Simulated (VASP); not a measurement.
Wanted: the native input for a VASP 6.6.1 run.

| Property | Result |
| --- | --- |
| Task | single point |
| Functional | PBE |
| Potentials or basis | VASP PAW PBE potentials, release 64 (Si, N, O) |
| Cutoff | 520 eV |
| k mesh | 1 × 1 × 1 |
| Occupations | fermi-dirac, width 0.01 eV |
| Spin | no spin polarisation |
| Dipole correction | no |
| Further INCAR settings | ALGO = Normal; EDIFF = 1e-06; NBANDS = 87 |

The structure of Si12N16O (a cell with a defect) (O interstitial hop between voids) lies in POSCAR:

```
Si12N16O
1.0
    7.6633883300      0.0000000000      0.0000000000
   -3.8316941700      6.6366889800      0.0000000000
    0.0000000000      0.0000000000      5.8522780000
Si N O
12 16 1
Direct
    0.2309918134      0.8247330885      0.3801251410
    0.4059845982      0.2276433331      0.1300995954
    0.8250019241      0.5927803777      0.1319805724
    0.1842180666      0.4093556302      0.3801027566
    0.5942302849      0.7655452915      0.3801309507
    0.7833648783      0.1871146898      0.1397580566
    0.2319211827      0.8214645912      0.8801413740
    0.4059366439      0.2276053623      0.6301428264
    0.8250438287      0.5928673186      0.6282910689
    0.1868443642      0.4124867096      0.8801160847
    0.6111384334      0.7659849686      0.8802018633
    0.7833503477      0.1871529619      0.6202887149
    0.3363784417      0.6703532459      0.3801659798
    0.6684737648      0.3308915043      0.1328899618
    0.9683709160      0.6717718750      0.3801230905
    0.2995744104      0.9650313612      0.1287609714
    0.6539979187      0.6800832484      0.1372294686
    0.3253258159      0.2874172657      0.3801266789
    0.0431908215      0.3413200478      0.1300203100
    0.7175339055      0.0343205777      0.3800255217
    0.3463295490      0.6736116478      0.8801266789
    0.6684618592      0.3309436387      0.6273410115
    0.9664886533      0.6657720459      0.8801454750
    0.2995686522      0.9650135812      0.6314997339
    0.6542950454      0.6804757634      0.6231036871
    0.3368615889      0.2985794582      0.8801150595
    0.0431748224      0.3411737399      0.6301869118
    0.7203817794      0.0501311725      0.8800176615
   -0.1310738191     -0.0236857566     -0.1193764206
```

One way to write it, as run:

INCAR

```
  PREC = Accurate
  ENCUT = 520
  EDIFF = 1E-6
  ISMEAR = -1
  SIGMA = 0.01
  LREAL = F
  LASPH = T
  NELM = 120
  ALGO = Normal
  ISIF = 2
  LWAVE = F
  LCHARG = F
  GGA = PE
  NBANDS = 87
  GGA_COMPAT = F
```

KPOINTS

```
Automatic mesh
0
Gamma
  1 1 1
```

Potentials or basis: VASP PAW PBE potentials, release 64 (Si, N, O).

Command:

```bash
$ cat potpaw_PBE.64/Si/POTCAR potpaw_PBE.64/N/POTCAR potpaw_PBE.64/O/POTCAR > POTCAR
$ mpirun -np 1 vasp_gam > vasp.out
```

It gave:

```yaml
Pressure: 2.7 GPa
Largest_force: 0.208 eV/Å
Band_gap_on_the_k_mesh: 3.70 eV
```

Caveat: the k points lie up to 1.07 Å⁻¹ apart.

Wall time 60 s on 1 thread of Intel Xeon 6975P-C, on a shared host, peak memory 0.4 GiB.
